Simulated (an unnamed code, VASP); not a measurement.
# One calculation of Zr, two programs

```xyz
2
Lattice="3.1436 0.0000 0.0000 -1.5718 2.7224 0.0000 0.0000 0.0000 18.5467" Properties=species:S:1:pos:R:3 pbc="T T T"
Zr    2.3577    0.4537    8.1229
Zr   -0.7859    2.2687   10.4238
```

Alike in both runs: functional LDA; k mesh 15 × 15 × 1; occupations fermi-dirac, width 0.1 eV; no spin polarisation.

The unnamed code relaxed the structure, and its values are those at the end. VASP's run is a single point on that final structure, the one shown.

|  | VASP | unnamed code |
| --- | --- | --- |
| version | VASP 6.6.1 | unnamed code |
| potentials or method | VASP PAW LDA potentials, release 64 (Zr_sv) | PAW with the unnamed code's default frozen-core files, scalar-relativistic |
| plane-wave cutoff (eV) | 520 | 420 |
| valence electrons in the cell | 24 | 24 |

The unnamed code gave:

```
rms of the force components (eV/Å) : 0.004
```

Problem. Which values does VASP return?

Solution. rms of the force components (eV/Å): 0.006.

LDA's correlation is that of Perdew and Zunger in VASP and of Perdew and Wang (1992) in the unnamed code. The unnamed code's warnings: stress scf threshold loose.

Run times:

- unnamed code: 24 s of wall time on 1 thread of an Arm Neoverse V2, started by `dft run input.yaml --threads 1 --pin off --max-ram 3584MiB --backend cpu --events-out ev --progress --plain --runs-dir out`.

Each run was timed once on a shared host, so it is rough. The unnamed code's time covers its whole relaxation, of 5 steps. The unnamed code was a development build.
